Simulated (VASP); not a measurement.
# Hf: single point with LDA

Crystal: Hf.

```
Hf
1.0
     2.83908    0.00000    0.00000
    -1.41954    2.45872    0.00000
     0.00000    0.00000    4.65462
Hf
2
Direct
  0.33333 0.66667 0.25000
  0.66667 0.33333 0.75000
```

| Property | Result |
| --- | --- |
| Program | VASP 6.6.1 |
| Task | single point |
| Functional | LDA |
| Potentials or basis | VASP PAW LDA potentials, release 64 (Hf_pv) |
| Cutoff | 500 eV |
| k mesh | 16 × 16 × 9 |
| Occupations | fermi-dirac, width 0.1 eV |
| Spin | no spin polarisation |
| Dipole correction | no |
| Further INCAR settings | ALGO = Normal; EDIFF = 1e-06; NBANDS = 17 |

```yaml
Pressure: 45.0 GPa
Band_gap_on_the_k_mesh: zero (bands 10 and 11 overlap by 1.83 eV)
```

Levels at points of the mesh, in eV from the Fermi level:
```tsv
k point	band 6	band 7	band 8	band 9	band 10	band 11	band 12	band 13	band 14	band 15
(0.00, 0.00, 0.00)	-28.83	-8.19	-4.82	1.05	1.20	1.20	2.22	2.30	2.30	3.64
(0.50, 0.00, 0.00)	-29.12	-4.19	-3.88	-3.49	0.49	0.86	1.12	2.18	8.60	8.89
```

Wall time 65 s on 1 thread of Intel Xeon 8481C, with other jobs on the host, peak memory 0.19 GiB.

Caveat: the cell stands under pressure; spin-orbit coupling is left out, which moves the levels of the heavy elements.
